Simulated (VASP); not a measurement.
Sc3AlP: single point with PBE

Sc3AlP:

```xyz
5
Lattice="4.9913 0.0000 0.0000 0.0000 4.9913 0.0000 0.0000 0.0000 4.9913" Properties=species:S:1:pos:R:3 pbc="T T T"
Sc    2.4957    0.0000    0.0000
Sc    0.0000    2.4957    0.0000
Sc    0.0000    0.0000    2.4957
Al    0.0000    0.0000    0.0000
P     2.4957    2.4957    2.4957
```

The cell was generated, and may not be a known phase.

* Program: VASP 6.6.1
* Task: single point
* Functional: PBE
* Potentials or basis: VASP PAW PBE potentials, release 64 (Sc_sv, Al, P)
* Cutoff: 520 eV
* k mesh: 4 × 4 × 4
* Occupations: gaussian, width 0.1 eV
* Spin: collinear spin
* Starting moments: [1.0, 1.0, 1.0, 0.0, 0.0] μB

```json
{"Pressure": "0.4 GPa", "Net moment": "0.00 μB per cell", "Valence electrons inside the program's atomic spheres": "Sc 9.40; Al 1.06; P 2.32"}
```

Levels at points of the mesh, in eV from the Fermi level:
Spin up:
```
           k point  band 17  band 18  band 19  band 20  band 21  band 22  band 23  band 24
(0.00, 0.00, 0.00)    -1.79    -0.58    -0.58    -0.58    -0.48    -0.48    -0.10     1.34
(0.50, 0.00, 0.00)    -1.88    -1.88    -0.75    -0.75    -0.33     0.39     0.83     1.02
(0.50, 0.50, 0.00)    -1.84    -1.18    -1.13    -1.13     0.37     0.37     1.15     1.15
(0.50, 0.50, 0.50)    -2.81    -2.42    -2.42    -2.42     0.95     1.04     1.04     1.04
```
Spin down:
| k point | band 17 | band 18 | band 19 | band 20 | band 21 | band 22 | band 23 | band 24 |
| --- | --- | --- | --- | --- | --- | --- | --- | --- |
| (0.00, 0.00, 0.00) | -1.79 | -0.58 | -0.58 | -0.58 | -0.48 | -0.48 | -0.10 | 1.34 |
| (0.50, 0.00, 0.00) | -1.88 | -1.88 | -0.75 | -0.75 | -0.33 | 0.39 | 0.83 | 1.02 |
| (0.50, 0.50, 0.00) | -1.84 | -1.18 | -1.13 | -1.13 | 0.37 | 0.37 | 1.15 | 1.15 |
| (0.50, 0.50, 0.50) | -2.81 | -2.42 | -2.42 | -2.42 | 0.95 | 1.04 | 1.04 | 1.04 |

Run time: 2.2 min on 1 thread of Intel(R) Xeon(R) 6975P-C (Granite Rapids), with other jobs on the host, peak memory 0.31 GiB.
